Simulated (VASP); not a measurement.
Wanted: the native input for a VASP 6.6.1 run.

* Task: single point
* Functional: PBE0
* Potentials or basis: VASP PAW PBE potentials, release 64 (Au)
* Cutoff: 520 eV
* k mesh: 6 × 6 × 3
* Occupations: fermi-dirac, width 0.05 eV
* Spin: no spin polarisation
* Dipole correction: no
* Grid for exact exchange (PRECFOCK): Normal
* Further INCAR settings: ALGO = Normal; EDIFF = 1e-07; NBANDS = 18
* Share of exact exchange: 0.25

Crystal: Au.

```
Au
1.0
     2.81549    0.00000    0.00000
    -0.01296    2.82018    0.00000
    -1.13789   -1.18541    4.92401
Au
2
Cartesian
  1.5740 1.5533 1.3495
  0.0907 0.0815 3.5746
```

These files were run (other wordings do the same):

POSCAR

```
Au
1.0
    2.8154890579      0.0000000000      0.0000000000
   -0.0129553469      2.8201795887      0.0000000000
   -1.1378916452     -1.1854109603      4.9240140333
Au
2
Direct
    0.6728620000      0.6659620000      0.2740550000
    0.3271380000      0.3340380000      0.7259450000
```

INCAR.step1

```
SYSTEM = Au
PREC = Accurate
ENCUT = 520
EDIFF = 1E-5
ISMEAR = -1
SIGMA = 0.05
LREAL = .FALSE.
LASPH = .TRUE.
NELM = 60
ALGO = Normal
ISIF = 2
LWAVE = .TRUE.
LCHARG = .FALSE.
GGA = PE
NBANDS = 18
KPAR = 4
```

INCAR.step2

```
SYSTEM = Au
PREC = Accurate
ENCUT = 520
EDIFF = 1E-7
ISMEAR = -1
SIGMA = 0.05
LREAL = .FALSE.
LASPH = .TRUE.
NELM = 60
ALGO = Normal
ISIF = 2
LWAVE = .FALSE.
LCHARG = .FALSE.
GGA = PE
LHFCALC = .TRUE.
AEXX = 0.25
PRECFOCK = Normal
ISTART = 1
NBANDS = 18
KPAR = 4
```

KPOINTS

```
Automatic mesh
0
G
  6 6 3
  0 0 0
```

Potentials or basis: VASP PAW PBE potentials, release 64 (Au).

Command:

```bash
$ cat potpaw_PBE.64/Au/POTCAR > POTCAR
$ cp INCAR.step1 INCAR
$ mpirun -np 4 vasp_std > vasp.out
$ cp INCAR.step2 INCAR
$ mpirun -np 4 vasp_std > vasp.out
```

Results of the run:

```yaml
Pressure: -4.3 GPa
Largest_force: 0.070 eV/Å
Band_gap_on_the_k_mesh: zero (bands 11 and 12 overlap by 7.20 eV)
```

Caveat: the k points lie up to 0.43 Å⁻¹ apart, too coarse for converged energies and pressures of a metal; the PAW data sets were made with another functional, which shifts forces and pressure a little; spin-orbit coupling is left out, which moves the levels of the heavy elements.

Run time: 39 min on 4 MPI ranks on Oxide Virtual Turin-like Processor (shared host), peak memory 0.17 GiB a rank.
